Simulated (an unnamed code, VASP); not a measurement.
One calculation of ZnO, two programs

```
CELL_PARAMETERS angstrom
3.36461 0.00000 0.00000
-1.68230 2.91384 0.00000
0.00000 0.00000 5.62833
ATOMIC_POSITIONS crystal
Zn 0.33333 0.66667 0.00124
Zn 0.66667 0.33333 0.50124
O 0.33333 0.66667 0.38086
O 0.66667 0.33333 0.88086
```

Change from the starting cell: strain +0.040 along x and y, +0.080 along z, atoms carried along.

Alike in both runs: task single point; functional r2SCAN; k mesh 12 × 12 × 6; occupations gaussian, width 0.05 eV; no spin polarisation.

|  | VASP | unnamed code |
| --- | --- | --- |
| version | VASP 6.6.1 | unnamed code |
| potentials or method | VASP PAW PBE potentials, release 64 (Zn, O) | scalar-relativistic, plane waves, PAW |
| plane-wave cutoff (eV) | 520 | 500 |
| valence electrons in the cell | 36 | 36 |

The unnamed code gave:

* gap on the k mesh at the Fermi level (eV): 0.94
* least direct gap on the mesh (eV): 0.94
* pressure (GPa): -16.3
* traceless stress, the component that is largest in VASP (GPa): -2.85
* rms of the force components (eV/Å): 0.022

Which values does VASP return?

gap on the k mesh at the Fermi level (eV): 0.94; least direct gap on the mesh (eV): 0.94; pressure (GPa): -15.7; traceless stress, the component that is largest in VASP (GPa): -2.93; rms of the force components (eV/Å): 0.027.

VASP's potentials were made for PBE, not for r2SCAN. Atom by atom the forces differ by 0.005 eV/Å (rms over components).

Run times:

- unnamed code: 21 s of wall time on 2 threads of an Arm Neoverse N1, started by `dft run input.yaml --threads 2 --pin off --max-ram 5120MiB --backend cpu --events-out ev --progress --plain --runs-dir out`.

Each run was timed once on a host shared with other jobs, which can slow it. A time includes anything else that the run computed. The unnamed code was a development build. These times show the scale of the cost.
